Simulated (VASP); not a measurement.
Write the native input for VASP 6.6.1 that does the following.

- Task: single point
- Functional: PBEsol
- Potentials or basis: VASP PAW PBE potentials, release 64 (Al, Cu)
- Cutoff: 520 eV
- k mesh: 16 × 16 × 16
- Occupations: gaussian, width 0.1 eV
- Spin: no spin polarisation
- Dipole correction: no
- Further INCAR settings: ALGO = Fast; EDIFF = 1e-07; NBANDS = 26

The structure of AlCu3 lies in POSCAR:

```
AlCu3
1.0
    0.0000000000      3.0132266383      3.0132266383
    3.0132266383      0.0000000000      3.0132266383
    2.8951702776      2.8951702776      0.1180563607
Al Cu
1 3
Direct
    0.0000000000      0.0000000000      0.0000000000
    0.5000000000      0.5000000000      0.5000000000
    0.2499685773      0.2499685773      0.2500942682
    0.7500314227      0.7500314227      0.7499057318
```

This cell differs from its parent crystal: biaxial strain in the a-b plane: +4.5 %, then relaxed in part.

The input as run:

INCAR

```
SYSTEM = AlCu3
  ALGO = Fast
  EDIFF = 1E-7
  ENCUT = 520
  GGA = PS
  ISIF = 2
  ISMEAR = 0
  LASPH = .TRUE.
  LCHARG = .FALSE.
  LREAL = .FALSE.
  LWAVE = .FALSE.
  NBANDS = 26
  NELM = 80
  PREC = Accurate
  SIGMA = 0.1
```

KPOINTS

```
k-points
0
G
  16 16 16
  0 0 0
```

Potentials or basis: VASP PAW PBE potentials, release 64 (Al, Cu).

Command:

```console
$ cat potpaw_PBE.64/Al/POTCAR potpaw_PBE.64/Cu/POTCAR > POTCAR
$ mpirun -np 1 vasp_std > vasp.out
```

It gave:

The pressure is -8.0 GPa. The band gap on the k mesh is zero (bands 18 and 19 overlap by 5.35 eV).

Caveat: the cell differs from its parent crystal (biaxial strain in the a-b plane: +4.5 %, then relaxed in part); the cell stands under tension; the PAW data sets were made with another functional, which shifts forces and pressure a little.

It took 5.2 min on 1 thread of Intel(R) Xeon(R) 6975P-C (Granite Rapids), on a shared host, peak memory 0.53 GiB.
